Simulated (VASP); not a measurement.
# Ba2CaBe2 (P4/nmm) in VASP: single point with PBE

Aim: the single point of Ba2CaBe2 with PBE.

Program: VASP 6.6.1. These are calculated values, not measurements. Logs are shortened: lines on timing, memory, paths and dates and some standing lists are left out, and cuts for length are marked.

## 1. The cell of the first run

It takes space group P4/nmm (No. 129, tetragonal). Conventional cell: a = 5.545 Å, b = 5.545 Å, c = 12.152 Å, α = 90.00°, β = 90.00°, γ = 90.00°. Ba (site symmetry 4mm) has 5 Be at 2.99 to 3.20 Å and 5 Ca at 3.66 to 3.95 Å within 4.0 Å. Within 4.1 Å of Ba (site symmetry -4m2) lie 4 Be at 3.15 Å and 4 Ba at 3.92 Å. Ca (site symmetry 4mm) has 8 Be at 3.45 to 4.66 Å and 9 Ba at 3.66 to 4.88 Å within 4.9 Å. Be (site symmetry 4mm) has 5 Ba at 2.99 to 3.15 Å within 3.9 Å. Within 4.2 Å of Be (site symmetry -4m2) lie 4 Ba at 3.20 Å and 4 Ca at 3.45 Å and 4 Be at 3.92 Å.

## 2. Single point, PBE

The input, INCAR:

```
PREC = Accurate ; ENCUT = 520
EDIFF = 1E-6 ; ISMEAR = 0
SIGMA = 0.013 ; LREAL = False
LASPH = True ; NELM = 60
ALGO = Normal ; ISIF = 2
LWAVE = False ; LCHARG = False
GGA = PE ; NBANDS = 45
```

The input, KPOINTS:

```
regular mesh
0
Gamma
  6 6 3
```

The input, POSCAR:

```
Ba2CaBe2
1.0
    5.5447589990      0.0000000000      0.0000000000
    0.0000000000      5.5447589990      0.0000000000
    0.0000000000      0.0000000000     12.1520738387
Ba Ca Be
4 2 4
Direct
    0.2500000000      0.2500000000      0.3684943431
    0.7500000000      0.7500000000      0.6315056569
    0.7500000000      0.2500000000      0.0000000000
    0.2500000000      0.7500000000      0.0000000000
    0.2500000000      0.2500000000      0.6695611138
    0.7500000000      0.7500000000      0.3304388862
    0.2500000000      0.2500000000      0.1228049452
    0.7500000000      0.7500000000      0.8771950548
    0.7500000000      0.2500000000      0.5000000000
    0.2500000000      0.7500000000      0.5000000000
```

Potentials or basis: VASP PAW PBE potentials, release 64 (Ba_sv, Ca_sv, Be).

Command:

```console
$ cat potpaw_PBE.64/Ba_sv/POTCAR potpaw_PBE.64/Ca_sv/POTCAR potpaw_PBE.64/Be/POTCAR > POTCAR
$ mpirun -np 1 vasp_std > vasp.out
```

OUTCAR:

```text
PREC = Accurate
   ENCUT = 520
   EDIFF = 1E-6
   ISMEAR = 0
   LREAL = False
   LASPH = True
   NELM = 60
   ISIF = 2
   GGA = PE

 ion  position               nearest neighbor table
   1  0.250  0.250  0.368-   7 2.99   9 3.20  10 3.20  10 3.20   9 3.20   5 3.66   6 3.95   6 3.95
                             6 3.95   6 3.95
   2  0.750  0.750  0.632-   8 2.99   9 3.20  10 3.20   9 3.20  10 3.20   6 3.66   5 3.95   5 3.95
                             5 3.95   5 3.95
   3  0.750  0.250  0.000-   7 3.15   8 3.15   8 3.15   7 3.15   4 3.92   4 3.92   4 3.92   4 3.92

   4  0.250  0.750  0.000-   7 3.15   8 3.15   7 3.15   8 3.15   3 3.92   3 3.92   3 3.92   3 3.92

   5  0.250  0.250  0.670-   1 3.66   2 3.95   2 3.95   2 3.95   2 3.95
   6  0.750  0.750  0.330-   2 3.66   1 3.95   1 3.95   1 3.95   1 3.95
   7  0.250  0.250  0.123-   1 2.99   3 3.15   4 3.15   4 3.15   3 3.15
   8  0.750  0.750  0.877-   2 2.99   3 3.15   4 3.15   3 3.15   4 3.15
   9  0.750  0.250  0.500-   1 3.20   2 3.20   2 3.20   1 3.20
  10  0.250  0.750  0.500-   1 3.20   2 3.20   1 3.20   2 3.20

  LATTYP: Found a simple tetragonal cell.
 ALAT       =     5.5447589990
 C/A-ratio  =     2.1916324661

  Lattice vectors:

 A1 = (   5.5447589990,   0.0000000000,   0.0000000000)
 A2 = (   0.0000000000,   5.5447589990,   0.0000000000)
 A3 = (   0.0000000000,   0.0000000000,  12.1520738387)

Analysis of symmetry for initial positions (statically):
=====================================================================
 Subroutine PRICEL returns:
 Original cell was already a primitive cell.

 Routine SETGRP: Setting up the symmetry group for a
 simple tetragonal supercell.

 Subroutine GETGRP returns: Found 16 space group operations
 (whereof  4 operations were pure point group operations)
 out of a pool of 16 trial point group operations.

The static configuration has the point symmetry C_2h.
 The point group associated with its full space group is D_4h.

Analysis of symmetry for dynamics (positions and initial velocities):
=====================================================================
 Subroutine PRICEL returns:
 Original cell was already a primitive cell.

 Routine SETGRP: Setting up the symmetry group for a
 simple tetragonal supercell.

 Subroutine GETGRP returns: Found 16 space group operations
 (whereof  4 operations were pure point group operations)
 out of a pool of 16 trial point group operations.

The dynamic configuration has the point symmetry C_2h.
 The point group associated with its full space group is D_4h.

 Subroutine INISYM returns: Found 16 space group operations
 (whereof  4 operations are pure point group operations),
 and found     1 'primitive' translations

----------------------------------------------------------------------------------------

                                     Primitive cell

  volume of cell :     373.6076

  direct lattice vectors                    reciprocal lattice vectors
     5.544758999  0.000000000  0.000000000     0.180350490  0.000000000  0.000000000
     0.000000000  5.544758999  0.000000000     0.000000000  0.180350490  0.000000000
     0.000000000  0.000000000 12.152073839     0.000000000  0.000000000  0.082290481

  length of vectors
     5.544758999  5.544758999 12.152073839     0.180350490  0.180350490  0.082290481

  position of ions in fractional coordinates (direct lattice)
     0.250000000  0.250000000  0.368494343
     0.750000000  0.750000000  0.631505657
     0.750000000  0.250000000  0.000000000
     0.250000000  0.750000000  0.000000000
     0.250000000  0.250000000  0.669561114
     0.750000000  0.750000000  0.330438886
     0.250000000  0.250000000  0.122804945
     0.750000000  0.750000000  0.877195055
     0.750000000  0.250000000  0.500000000
     0.250000000  0.750000000  0.500000000

  ion indices of the primitive-cell ions
   primitive index   ion index
                 1           1
                 2           2
                 3           3
                 4           4
                 5           5
                 6           6
                 7           7
                 8           8
                 9           9
                10          10

----------------------------------------------------------------------------------------

 KPOINTS: regular mesh

Automatic generation of k-mesh.
 Grid dimensions read from file:
 generate k-points for:    6    6    3

 Generating k-lattice:

  Cartesian coordinates                     Fractional coordinates (reciprocal lattice)
     0.030058415  0.000000000  0.000000000     0.166666667  0.000000000  0.000000000
     0.000000000  0.030058415  0.000000000     0.000000000  0.166666667  0.000000000
     0.000000000  0.000000000  0.027430160     0.000000000  0.000000000  0.333333333

  Length of vectors
     0.030058415  0.030058415  0.027430160

  Shift w.r.t. Gamma in fractional coordinates (k-lattice)
     0.000000000  0.000000000  0.000000000

 Subroutine IBZKPT returns following result:
 ===========================================

 Found     20 irreducible k-points:

 Following reciprocal coordinates:
            Coordinates               Weight
  0.000000  0.000000  0.000000      1.000000
  0.166667  0.000000  0.000000      4.000000
  0.333333  0.000000  0.000000      4.000000
  0.500000  0.000000  0.000000      2.000000
  0.166667  0.166667  0.000000      4.000000
  0.333333  0.166667  0.000000      8.000000
[... 12 lines left out ...]
  0.500000  0.333333  0.333333      8.000000
  0.500000  0.500000  0.333333      2.000000
   k-points           NKPTS =     20   k-points in BZ     NKDIM =     20   number of bands    NBANDS=     45
   number of dos      NEDOS =    301   number of ions     NIONS =     10
   total plane-waves  NPLWV = 158760
   dimension x,y,z NGX =    42 NGY =   42 NGZ =   90
   dimension x,y,z NGXF=    84 NGYF=   84 NGZF=  180
   ions per type =               4   2   4
   NGX,Y,Z   is equivalent  to a cutoff of  12.59, 12.59, 12.31 a.u.
   NGXF,Y,Z  is equivalent  to a cutoff of  25.19, 25.19, 24.62 a.u.
 SYSTEM =  unknown system
   PREC   = accura    normal or accurate (medium, high low for compatibility)
   ISTART =      0    job   : 0-new  1-cont  2-samecut
   ICHARG =      2    charge: 1-file 2-atom 10-const
   ISPIN  =      1    spin polarized calculation?
   LNONCOLLINEAR =      F non collinear calculations
   LSORBIT =      F    spin-orbit coupling
   LASPH  =      T    aspherical Exc in radial PAW
   ENCUT  =  520.0 eV  38.22 Ry    6.18 a.u.  10.31 10.31 22.59*2*pi/ulx,y,z
   NELM   =     60;   NELMIN=  2; NELMDL= -5     # of ELM steps
   EDIFF  = 0.1E-05   stopping-criterion for ELM
   LREAL  =      F    real-space projection
   EDIFFG = 0.1E-04   stopping-criterion for IOM
   NSW    =      0    number of steps for IOM
   IBRION =     -1    ionic relax: 0-MD 1-quasi-New 2-CG
   NFREE  =      0    steps in history (QN), initial steepest desc. (CG)
   ISIF   =      2    stress and relaxation
   ISYM   =      2    0-nonsym 1-usesym 2-fastsym
   POTIM  = 0.5000    time-step for ionic-motion
   TEBEG  =    0.0;   TEEND  =   0.0 temperature during run
   PSTRESS=    0.0 pullay stress
   NELECT =      68.0000    total number of electrons
   NUPDOWN=      -1.0000    fix difference up-down
   EMIN   =  10.00;   EMAX   =-10.00  energy-range for DOS
   EFERMI =   0.00;   METHOD = LEGACY
   ISMEAR =     0;   SIGMA  =   0.01  broadening in eV -4-tet -1-fermi 0-gaus
   EFERMI_NEDOS =   21; number of points for ismear=-14 and -15
   IALGO  =     38    algorithm
   IMIX   =      4    mixing-type and parameters
     AMIX     =   0.40;   BMIX     =  1.00
     AMIX_MAG =   1.60;   BMIX_MAG =  1.00
  volume/ion in A,a.u.               =      37.36       252.12
  Fermi-wavevector in a.u.,A,eV,Ry     =   0.927768  1.753227 11.711253  0.860753
  Thomas-Fermi vector in A             =   2.053873
   LORBIT       =      0    0 simple, 1 ext, 2 COOP (PROOUT), +10 PAW based schemes
   GGA     = PE    functional components
   LHFCALC =     F    Hartree Fock is set to
   AEXX    =    0.0000 exact exchange contribution
   IVDW    =     0    specifies the selected vdW correction
   LEPSILON=     F    determine dielectric tensor
   LRPA    =     F    only Hartree local field effects (RPA)
 non-spin polarized calculation
 Gauss-broadening in eV      SIGMA  =   0.01
  energy-cutoff  :      520.00
  volume of cell :      373.61
 maximum number of plane-waves:     10121
 NGX is ok and might be reduce to    42

 number of electron      67.9999994 magnetization

 Free energy of the ion-electron system (eV)
  ---------------------------------------------------
  ext. energy  EPLUGINS =         0.00000000
  ---------------------------------------------------
  free energy    TOTEN  =       -19.95128285 eV

  energy without entropy =      -19.94954092  energy(sigma->0) =      -19.95041189

 E-fermi :   1.6163     XC(G=0):  -7.7995

 val. band max:        1.6156181710   @ k =   0.3333   0.3333   0.0000
 cond. band min:       1.6168172675   @ k =   0.5000   0.0000   0.0000
 fundamental gap:      0.0011990966
 Fermi energy:         1.6162669400

 k-point     1 :       0.0000    0.0000    0.0000
  band No.  band energies     occupation
      1     -40.6252      2.00000
      2     -40.6251      2.00000
      3     -26.5791      2.00000
      4     -26.4438      2.00000
      5     -25.9924      2.00000
      6     -25.9856      2.00000
[... 37 lines left out ...]
     44       3.4210      0.00000
     45       3.4212      0.00000

 k-point     2 :       0.1667    0.0000    0.0000
  band No.  band energies     occupation
      1     -40.6252      2.00000
      2     -40.6251      2.00000
      3     -26.5700      2.00000
      4     -26.4528      2.00000
      5     -25.9918      2.00000
      6     -25.9860      2.00000
[... 37 lines left out ...]
     44       3.3612      0.00000
     45       3.5344      0.00000

 k-point     3 :       0.3333    0.0000    0.0000
  band No.  band energies     occupation
      1     -40.6251      2.00000
      2     -40.6251      2.00000
      3     -26.5452      2.00000
      4     -26.4775      2.00000
      5     -25.9903      2.00000
      6     -25.9869      2.00000
[... 37 lines left out ...]
     44       3.6146      0.00000
     45       3.7533      0.00000

 k-point     4 :       0.5000    0.0000    0.0000
  band No.  band energies     occupation
      1     -40.6251      2.00000
      2     -40.6251      2.00000
      3     -26.5113      2.00000
      4     -26.5113      2.00000
      5     -25.9885      2.00000
      6     -25.9885      2.00000
[... 709 lines left out ...]
     44       3.4229      0.00000
     45       3.7261      0.00000

 k-point    19 :       0.5000    0.3333    0.3333
  band No.  band energies     occupation
      1     -40.6251      2.00000
      2     -40.6251      2.00000
      3     -26.5105      2.00000
      4     -26.5105      2.00000
      5     -25.9877      2.00000
      6     -25.9877      2.00000
[... 37 lines left out ...]
     44       3.3318      0.00000
     45       3.4928      0.00000

 k-point    20 :       0.5000    0.5000    0.3333
  band No.  band energies     occupation
      1     -40.6251      2.00000
      2     -40.6251      2.00000
      3     -26.5102      2.00000
      4     -26.5102      2.00000
      5     -25.9874      2.00000
      6     -25.9874      2.00000
[... 37 lines left out ...]
     44       3.1632      0.00000
     45       3.6022      0.00000

------------------------ aborting loop because EDIFF is reached ----------------------------------------

  FORCE on cell =-STRESS in cart. coord.  units (eV):
  Direction    XX          YY          ZZ          XY          YZ          ZX
  --------------------------------------------------------------------------------------
  -------------------------------------------------------------------------------------
  Total        0.3783322      0.3783322      0.1931308      0.0000000      0.0000000      0.0000000
  in kB        1.6224381      1.6224381      0.8282212      0.0000000      0.0000000      0.0000000
  external PRESSURE =       1.3576992 kB  Pullay stress =       0.0000000 kB

 VOLUME and BASIS-vectors are now :
 -----------------------------------------------------------------------------
  energy-cutoff  :      520.00
  volume of cell :      373.61
      direct lattice vectors                 reciprocal lattice vectors
     5.544758999  0.000000000  0.000000000     0.180350490  0.000000000  0.000000000
     0.000000000  5.544758999  0.000000000     0.000000000  0.180350490  0.000000000
     0.000000000  0.000000000 12.152073839     0.000000000  0.000000000  0.082290481

 POSITION                                       TOTAL-FORCE (eV/Angst)
 -----------------------------------------------------------------------------------
      1.38619      1.38619      4.47797        -0.000000     -0.000000     -0.004105
      4.15857      4.15857      7.67410         0.000000     -0.000000      0.004105
      4.15857      1.38619      0.00000        -0.000000      0.000000      0.000000
      1.38619      4.15857      0.00000         0.000000      0.000000      0.000000
      1.38619      1.38619      8.13656         0.000000     -0.000000      0.013461
      4.15857      4.15857      4.01552        -0.000000     -0.000000     -0.013461
      1.38619      1.38619      1.49233         0.000000      0.000000      0.022720
      4.15857      4.15857     10.65974        -0.000000     -0.000000     -0.022720
      4.15857      1.38619      6.07604         0.000000     -0.000000      0.000000
      1.38619      4.15857      6.07604        -0.000000      0.000000      0.000000
 -----------------------------------------------------------------------------------
    total drift:                               -0.000000     -0.000000     -0.000000

  FREE ENERGIE OF THE ION-ELECTRON SYSTEM (eV)
  ---------------------------------------------------
  free  energy   TOTEN  =       -19.9512828535 eV

  energy  without entropy=      -19.9495409231  energy(sigma->0) =      -19.95041189
```

Wall time 5.4 min (1 thread of Intel Xeon Platinum 8559C (Emerald Rapids), shared host); peak memory 0.59 GiB.

What came out:

| Item | Value |
| --- | --- |
| Free energy | -19.9513 eV |
| Pressure | 0.1 GPa |
| Largest force | 0.023 eV/Å |
| Band gap on the k mesh | zero (bands 34 and 35 overlap by 0.41 eV) |

Forces on the atoms (eV/Å):
```
Ba   0.000  0.000 -0.004
Ba   0.000  0.000  0.004
Ba   0.000  0.000  0.000
Ba   0.000  0.000  0.000
Ca   0.000  0.000  0.013
Ca   0.000  0.000 -0.013
Be   0.000  0.000  0.023
Be   0.000  0.000 -0.023
Be   0.000  0.000  0.000
Be   0.000  0.000  0.000
```

Caveat: spin-orbit coupling is left out, which moves the levels of the heavy elements.
